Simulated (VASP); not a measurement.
# Re (P6_3/mmc) in VASP: further runs

The runs below take Re through single point, relaxation of cell and atoms, with PBE+D3(BJ).

Program: VASP 6.6.1. These are calculated values, not measurements. Logs are shortened: lines on timing, memory, paths and dates and some standing lists are left out, and cuts for length are marked.

## Step 1: The cell of the first run

The structure is hexagonal, space group P6_3/mmc (No. 194). Conventional cell: a = 2.759 Å, b = 2.759 Å, c = 8.893 Å, α = 90.00°, β = 90.00°, γ = 120.00°. Re (site symmetry -3m) has 12 Re at 2.73 to 2.76 Å within 3.6 Å. Within 3.6 Å of Re (site symmetry -6m2) lie 12 Re at 2.73 to 2.76 Å.

## Step 2: Single point, PBE+D3(BJ)

Contents of INCAR:

```
PREC     = Accurate       # precision mode
ENCUT    = 600            # plane-wave cutoff, eV
EDIFF    = 1E-6           # SCF threshold, eV
ISMEAR   = 0              # smearing method
SIGMA    = 0.1            # smearing width, eV
LREAL    = F              # projectors in reciprocal space
LASPH    = T              # aspherical terms in the spheres
NELM     = 120            # most SCF steps
ALGO     = Normal         # electronic algorithm
ISIF     = 2              # what is computed and relaxed
LWAVE    = F              # write WAVECAR
LCHARG   = F              # write CHGCAR
GGA      = PE             # functional
IVDW     = 12             # dispersion correction
NBANDS   = 22             # bands
GGA_COMPAT= F
```

Contents of KPOINTS:

```
regular mesh
0
Gamma
  18 18 6
```

Contents of POSCAR:

```
Re
1.0
    2.7587459825      0.0000000000      0.0000000000
   -1.3793729912      2.3891441035      0.0000000000
    0.0000000000      0.0000000000      8.8933177283
Re
4
Direct
    0.0000000000      0.0000000000      0.0000000000
    0.3333333333      0.6666666667      0.2500000000
    0.0000000000      0.0000000000      0.5000000000
    0.6666666667      0.3333333333      0.7500000000
```

Potentials or basis: VASP PAW PBE potentials, release 64 (Re).

The run is started by

```console
> cat potpaw_PBE.64/Re/POTCAR > POTCAR
> mpirun -np 1 vasp_std > vasp.out
```

OUTCAR:

```text
PREC = Accurate
   ENCUT = 600
   EDIFF = 1E-6
   ISMEAR = 0
   LREAL = F
   LASPH = T
   NELM = 120
   ISIF = 2
   GGA = PE
   IVDW = 12
 IVDW          = 12

 ion  position               nearest neighbor table
   1  0.000  0.000  0.000-   2 2.73   4 2.73   4 2.73   2 2.73   4 2.73   2 2.73
   2  0.333  0.667  0.250-   1 2.73   3 2.73   1 2.73   3 2.73   1 2.73   3 2.73
   3  0.000  0.000  0.500-   2 2.73   4 2.73   4 2.73   2 2.73   4 2.73   2 2.73
   4  0.667  0.333  0.750-   1 2.73   3 2.73   1 2.73   3 2.73   1 2.73   3 2.73

  LATTYP: Found a hexagonal cell.
 ALAT       =     2.7587459825
 C/A-ratio  =     3.2236812612

  Lattice vectors:

 A1 = (   2.7587459825,   0.0000000000,   0.0000000000)
 A2 = (  -1.3793729912,   2.3891441035,   0.0000000000)
 A3 = (   0.0000000000,   0.0000000000,   8.8933177283)

Analysis of symmetry for initial positions (statically):
=====================================================================
 Subroutine PRICEL returns:
 Original cell was already a primitive cell.

 Routine SETGRP: Setting up the symmetry group for a
 hexagonal supercell.

 Subroutine GETGRP returns: Found 24 space group operations
 (whereof 12 operations were pure point group operations)
 out of a pool of 24 trial point group operations.

The static configuration has the point symmetry D_3d.
 The point group associated with its full space group is D_6h.

Analysis of symmetry for dynamics (positions and initial velocities):
=====================================================================
 Subroutine PRICEL returns:
 Original cell was already a primitive cell.

 Routine SETGRP: Setting up the symmetry group for a
 hexagonal supercell.

 Subroutine GETGRP returns: Found 24 space group operations
 (whereof 12 operations were pure point group operations)
 out of a pool of 24 trial point group operations.

The dynamic configuration has the point symmetry D_3d.
 The point group associated with its full space group is D_6h.

 Subroutine INISYM returns: Found 24 space group operations
 (whereof 12 operations are pure point group operations),
 and found     1 'primitive' translations

----------------------------------------------------------------------------------------

                                     Primitive cell

  volume of cell :      58.6162

  direct lattice vectors                    reciprocal lattice vectors
     2.758745982  0.000000000  0.000000000     0.362483536  0.209279967  0.000000000
    -1.379372991  2.389144104  0.000000000     0.000000000  0.418559935  0.000000000
     0.000000000  0.000000000  8.893317728     0.000000000  0.000000000  0.112443975

  length of vectors
     2.758745982  2.758745983  8.893317728     0.418559935  0.418559935  0.112443975

  position of ions in fractional coordinates (direct lattice)
     0.000000000  0.000000000  0.000000000
     0.333333333  0.666666667  0.250000000
     0.000000000  0.000000000  0.500000000
     0.666666667  0.333333333  0.750000000

  ion indices of the primitive-cell ions
   primitive index   ion index
                 1           1
                 2           2
                 3           3
                 4           4

----------------------------------------------------------------------------------------

 KPOINTS: regular mesh

Automatic generation of k-mesh.
 Grid dimensions read from file:
 generate k-points for:   18   18    6

 Generating k-lattice:

  Cartesian coordinates                     Fractional coordinates (reciprocal lattice)
     0.020137974  0.011626665  0.000000000     0.055555556  0.000000000  0.000000000
     0.000000000  0.023253330  0.000000000     0.000000000  0.055555556  0.000000000
     0.000000000  0.000000000  0.018740663     0.000000000  0.000000000  0.166666667

  Length of vectors
     0.023253330  0.023253330  0.018740663

  Shift w.r.t. Gamma in fractional coordinates (k-lattice)
     0.000000000  0.000000000  0.000000000

 Subroutine IBZKPT returns following result:
 ===========================================

 Found    148 irreducible k-points:

 Following reciprocal coordinates:
            Coordinates               Weight
  0.000000  0.000000  0.000000      1.000000
  0.055556  0.000000  0.000000      6.000000
  0.111111  0.000000  0.000000      6.000000
  0.166667  0.000000  0.000000      6.000000
  0.222222  0.000000  0.000000      6.000000
  0.277778  0.000000  0.000000      6.000000
[... 16 lines left out ...]
  0.333333  0.111111  0.000000     12.000000
  0.388889  0.111111  0.000000     12.000000
 [... further k-points ...]
   k-points           NKPTS =    148   k-points in BZ     NKDIM =    148   number of bands    NBANDS=     22
   number of dos      NEDOS =    301   number of ions     NIONS =      4
   total plane-waves  NPLWV =  41472
   dimension x,y,z NGX =    24 NGY =   24 NGZ =   72
   dimension x,y,z NGXF=    48 NGYF=   48 NGZF=  144
   ions per type =               4
   NGX,Y,Z   is equivalent  to a cutoff of  14.46, 14.46, 13.46 a.u.
   NGXF,Y,Z  is equivalent  to a cutoff of  28.93, 28.93, 26.92 a.u.
 SYSTEM =  unknown system
   PREC   = accura    normal or accurate (medium, high low for compatibility)
   ISTART =      0    job   : 0-new  1-cont  2-samecut
   ICHARG =      2    charge: 1-file 2-atom 10-const
   ISPIN  =      1    spin polarized calculation?
   LNONCOLLINEAR =      F non collinear calculations
   LSORBIT =      F    spin-orbit coupling
   LASPH  =      T    aspherical Exc in radial PAW
   ENCUT  =  600.0 eV  44.10 Ry    6.64 a.u.   5.51  5.51 17.76*2*pi/ulx,y,z
   NELM   =    120;   NELMIN=  2; NELMDL= -5     # of ELM steps
   EDIFF  = 0.1E-05   stopping-criterion for ELM
   LREAL  =      F    real-space projection
   EDIFFG = 0.1E-04   stopping-criterion for IOM
   NSW    =      0    number of steps for IOM
   IBRION =     -1    ionic relax: 0-MD 1-quasi-New 2-CG
   NFREE  =      0    steps in history (QN), initial steepest desc. (CG)
   ISIF   =      2    stress and relaxation
   ISYM   =      2    0-nonsym 1-usesym 2-fastsym
   POTIM  = 0.5000    time-step for ionic-motion
   TEBEG  =    0.0;   TEEND  =   0.0 temperature during run
   PSTRESS=    0.0 pullay stress
   NELECT =      28.0000    total number of electrons
   NUPDOWN=      -1.0000    fix difference up-down
   EMIN   =  10.00;   EMAX   =-10.00  energy-range for DOS
   EFERMI =   0.00;   METHOD = LEGACY
   ISMEAR =     0;   SIGMA  =   0.10  broadening in eV -4-tet -1-fermi 0-gaus
   EFERMI_NEDOS =   21; number of points for ismear=-14 and -15
   IALGO  =     38    algorithm
   IMIX   =      4    mixing-type and parameters
     AMIX     =   0.40;   BMIX     =  1.00
     AMIX_MAG =   1.60;   BMIX_MAG =  1.00
  volume/ion in A,a.u.               =      14.65        98.89
  Fermi-wavevector in a.u.,A,eV,Ry     =   1.279739  2.418357 22.282710  1.637733
  Thomas-Fermi vector in A             =   2.412208
   LORBIT       =      0    0 simple, 1 ext, 2 COOP (PROOUT), +10 PAW based schemes
   GGA     = PE    functional components
   LHFCALC =     F    Hartree Fock is set to
   AEXX    =    0.0000 exact exchange contribution
   IVDW    =    12    specifies the selected vdW correction
   LEPSILON=     F    determine dielectric tensor
   LRPA    =     F    only Hartree local field effects (RPA)
 non-spin polarized calculation
 Gauss-broadening in eV      SIGMA  =   0.10
  energy-cutoff  :      600.00
  volume of cell :       58.62
 maximum number of plane-waves:      2004
 NGX is ok and might be reduce to    24

 number of electron      28.0000000 magnetization

 Free energy of the ion-electron system (eV)
  ---------------------------------------------------
  ext. energy  EPLUGINS =         0.00000000
  ---------------------------------------------------
  free energy    TOTEN  =       -49.69361369 eV

  energy without entropy =      -49.68144970  energy(sigma->0) =      -49.68753170

 E-fermi :   8.0429     XC(G=0): -13.7525

 val. band max:        8.0426406155   @ k =   0.2778   0.0556   0.0000
 cond. band min:       8.0435896318   @ k =   0.4444   0.0556   0.0000
 fundamental gap:      0.0009490163
 Fermi energy:         8.0429118073

 k-point     1 :       0.0000    0.0000    0.0000
  band No.  band energies     occupation
      1      -1.9586      2.00000
      2       0.3710      2.00000
      3       0.4420      2.00000
      4       1.3014      2.00000
      5       5.4810      2.00000
      6       5.5804      2.00000
[... 14 lines left out ...]
     21      10.5613      0.00000
     22      10.5613      0.00000

 k-point     2 :       0.0556    0.0000    0.0000
  band No.  band energies     occupation
      1      -1.8312      2.00000
      2       0.4911      2.00000
      3       0.5610      2.00000
      4       1.4238      2.00000
      5       5.2992      2.00000
      6       5.4892      2.00000
[... 14 lines left out ...]
     21      10.5381      0.00000
     22      10.5830      0.00000

 k-point     3 :       0.1111    0.0000    0.0000
  band No.  band energies     occupation
      1      -1.4597      2.00000
      2       0.8284      2.00000
      3       0.8947      2.00000
      4       1.7702      2.00000
      5       4.9061      2.00000
      6       5.2469      2.00000
[... 14 lines left out ...]
     21      10.4815      0.00000
     22      10.6701      0.00000

 k-point     4 :       0.1667    0.0000    0.0000
  band No.  band energies     occupation
      1      -0.8789      2.00000
      2       1.3015      2.00000
      3       1.3589      2.00000
      4       2.2649      2.00000
      5       4.4916      2.00000
      6       4.9183      2.00000
[... 14 lines left out ...]
     21      10.5910      0.00000
     22      10.8501      0.00000

 k-point     5 :       0.2222    0.0000    0.0000
  band No.  band energies     occupation
      1      -0.1541      2.00000
      2       1.7348      2.00000
      3       1.7777      2.00000
      4       2.7267      2.00000
      5       4.1905      2.00000
      6       4.5518      2.00000
[... 14 lines left out ...]
     21      11.0707      0.00000
     22      11.1106      0.00000

 k-point     6 :       0.2778    0.0000    0.0000
  band No.  band energies     occupation
      1       0.5972      2.00000
      2       1.9031      2.00000
      3       1.9759      2.00000
      4       2.8591      2.00000
      5       4.0198      2.00000
      6       4.1634      2.00000
[... 14 lines left out ...]
     21      11.4245      0.00000
     22      11.5250      0.00000

 k-point     7 :       0.3333    0.0000    0.0000
  band No.  band energies     occupation
      1       1.1604      2.00000
      2       1.7878      2.00000
      3       2.0239      2.00000
      4       2.7371      2.00000
      5       3.7976      2.00000
      6       3.7978      2.00000
[... 324 lines left out ...]
      6       4.4595      2.00000
[... 14 lines left out ...]
     21      10.9760      0.00000
     22      11.2785      0.00000

 k-point    21 :       0.2222    0.1111    0.0000
  band No.  band energies     occupation
      1       0.9441      2.00000
      2       2.1763      2.00000
      3       2.2394      2.00000
      4       3.1903      2.00000
      5       4.1150      2.00000
      6       4.2204      2.00000
[... 14 lines left out ...]
     21      11.3466      0.00000
     22      11.5953      0.00000

 k-point    22 :       0.2778    0.1111    0.0000
  band No.  band energies     occupation
      1       1.5357      2.00000
      2       2.0766      2.00000
      3       2.3591      2.00000
      4       3.0057      2.00000
      5       3.9392      2.00000
      6       3.9810      2.00000
[... 14 lines left out ...]
     21      11.7860      0.00000
     22      12.1053      0.00000

 k-point    23 :       0.3333    0.1111    0.0000
  band No.  band energies     occupation
      1       1.6951      2.00000
      2       1.8665      2.00000
      3       2.4680      2.00000
      4       2.9957      2.00000
      5       3.7819      2.00000
      6       3.8211      2.00000
[... 14 lines left out ...]
     21      12.2924      0.00000
     22      12.9734      0.00000

 k-point    24 :       0.3889    0.1111    0.0000
  band No.  band energies     occupation
      1       1.6684      2.00000
      2       1.6973      2.00000
      3       2.3811      2.00000
      4       3.1107      2.00000
      5       3.6586      2.00000
      6       3.8099      2.00000
[... 14 lines left out ...]
     21      12.9345      0.00000
     22      13.8038      0.00000

 [... further k-points ...]

------------------------ aborting loop because EDIFF is reached ----------------------------------------

 Edisp (eV)   -2.63217

 E8    (eV) :    -1.3254

  FORCE on cell =-STRESS in cart. coord.  units (eV):
  Direction    XX          YY          ZZ          XY          YZ          ZX
  --------------------------------------------------------------------------------------
  -------------------------------------------------------------------------------------
  Total      -0.08005    -0.08005    -0.11158    -0.00000    -0.00000     0.00000
  in kB      -2.18806    -2.18806    -3.04982    -0.00000    -0.00000     0.00000
  external pressure =       -2.48 kB  Pullay stress =        0.00 kB

 VOLUME and BASIS-vectors are now :
 -----------------------------------------------------------------------------
  energy-cutoff  :      600.00
  volume of cell :       58.62
      direct lattice vectors                 reciprocal lattice vectors
     2.758745982  0.000000000  0.000000000     0.362483536  0.209279967  0.000000000
    -1.379372991  2.389144104  0.000000000     0.000000000  0.418559935  0.000000000
     0.000000000  0.000000000  8.893317728     0.000000000  0.000000000  0.112443975

 POSITION                                       TOTAL-FORCE (eV/Angst)
 -----------------------------------------------------------------------------------
      0.00000      0.00000      0.00000        -0.000000      0.000000      0.000000
     -0.00000      1.59276      2.22333         0.000000     -0.000000     -0.000000
      0.00000      0.00000      4.44666        -0.000000      0.000000      0.000000
      1.37937      0.79638      6.66999        -0.000000      0.000000     -0.000000
 -----------------------------------------------------------------------------------
    total drift:                               -0.000000      0.000000      0.000000

  FREE ENERGIE OF THE ION-ELECTRON SYSTEM (eV)
  ---------------------------------------------------
  free  energy   TOTEN  =       -52.3257790382 eV

  energy  without entropy=      -52.3136150519  energy(sigma->0) =      -52.31969705
```

It took 7.1 min on 1 thread of Oxide Virtual Turin-like, shared host; peak memory 0.3 GiB.

Results:

```yaml
Free_energy: -52.3258 eV
Pressure: -0.2 GPa
Band_gap_on_the_k_mesh: zero (bands 14 and 15 overlap by 2.56 eV)
Dispersion_energy_per_atom: -0.658 eV
```

Levels at points of the mesh, in eV from the Fermi level:
```csv
k point,band 10,band 11,band 12,band 13,band 14,band 15,band 16,band 17,band 18,band 19
"(0.00, 0.00, 0.00)",-1.95,-1.64,-1.26,-1.26,-1.14,-1.14,0.53,0.62,0.62,1.49
"(0.50, 0.00, 0.00)",-2.08,-0.82,0.29,0.29,1.14,2.12,3.90,3.93,4.07,4.16
"(0.00, 0.00, 0.50)",-1.78,-1.49,-1.49,-1.49,-1.49,-1.10,-1.10,1.16,1.16,1.16
"(0.50, 0.00, 0.50)",-1.46,-0.67,-0.67,0.28,0.28,2.71,2.71,3.97,3.97,4.39
```

Caveat: spin-orbit coupling is left out, which moves the levels of the heavy elements.

(Part 1 of 2 ends here.)
